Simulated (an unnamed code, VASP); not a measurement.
# Two plane-wave programs on AlCo2

```
CELL_PARAMETERS angstrom
4.01254 0.00000 0.00000
-2.00627 3.47496 0.00000
0.00000 0.00000 2.56486
ATOMIC_POSITIONS crystal
Al 0.00000 0.00000 0.00000
Co 0.33333 0.66667 0.50000
Co 0.66667 0.33333 0.50000
```

Alike in both runs: functional PBE; k mesh 6 × 6 × 6; occupations gaussian, width 0.1 eV; collinear spin.

The unnamed code relaxed the structure, and its values are those at the end. VASP's run is a single point on that final structure, the one shown.

|  | VASP | unnamed code |
| --- | --- | --- |
| version | VASP 6.6.1 | unnamed code |
| potentials or method | VASP PAW PBE potentials, release 64 (Al, Co_sv) | scalar-relativistic, plane waves, PAW |
| plane-wave cutoff (eV) | 690 | 420 |
| valence electrons in the cell | 37 | 37 |

|  | VASP | unnamed code | unnamed code less VASP |
| --- | --- | --- | --- |
| gap on the k mesh at the Fermi level (eV) | none | none | - |
| pressure (GPa) | -0.7 | 0.2 | +0.89 |
| net moment per atom (μB) | 0.80 | 0.80 | 0.000 |
| size of the moment on the site where the two differ most (μB) | 0.03 | 0.05 | +0.019 |

Site moments also hang on the region over which each program counts them. A gap of «none» marks a metal or a gap that the smearing closes. The functional is the same, so the differences come from potentials, cutoffs and numerics.

The k mesh is coarse, so the values compare programs but aren't converged.

Cost of the runs:

|  | unnamed code | VASP |
| --- | --- | --- |
| wall time | 46 s | not given |
| run on | 1 thread | 1 core |
| processor | Arm Neoverse V2 | AMD EPYC 7R13 (Zen 3) |
| launch command | `dft run input.yaml --threads 1 --pin off --max-ram 2560MiB --backend cpu --events-out ev --progress --plain --runs-dir out` | `mpirun -np 1 vasp_std > vasp.out` |

Each time is that of a single run on a shared host, so it is rough. The unnamed code's time covers its whole relaxation, of 11 steps. The unnamed code was a development build.
